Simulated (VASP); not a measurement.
Crystal: AlGaAs2.

```
Al Ga As
1.0
     1.85843    1.07296    6.23564
    -1.85843    1.07296    6.23564
     0.00000   -2.14593    6.23564
Al Ga As
1 1 2
Direct
  0.00000 0.00000 0.00000
  0.50000 0.50000 0.50000
  0.25225 0.25225 0.25225
  0.74775 0.74775 0.74775
```

Base run:

| Quantity | Value |
| --- | --- |
| Program | VASP 6.6.1 |
| Functional | r2SCAN |
| Potentials or basis | VASP PAW PBE potentials, release 64 (Al, Ga_d, As) |
| Cutoff | 550 eV |
| k mesh | 6 × 6 × 6 |
| Occupations | fermi-dirac, width 0.02 eV |
| Spin | no spin polarisation |

Its results: band gap on the k mesh zero (bands 13 and 14 overlap by 1.26 eV); pressure 0.1 GPa; largest force 0.021 eV/Å.

Task: The run is repeated on the same cell with these changes: functional from r2SCAN to PBE; cutoff from 550 eV to 500 eV. What comes out?

Result: Band gap on the k mesh zero (bands 13 and 14 overlap by 1.39 eV); pressure 2.6 GPa; largest force 0.036 eV/Å.

Caveats: the PAW data sets were made with another functional, which shifts forces and pressure a little (at least some runs).

Wall-clock times with 4 atoms in the input: PBE single point, 52 s; r2SCAN single point, 8.6 min. They ran on one MPI rank of Intel Xeon 8481C. Launch command: `mpirun -np 1 vasp_std > vasp.out`. The times give a sense of scale, and aren't a controlled comparison. The hosts were shared with other jobs, which can slow a run.
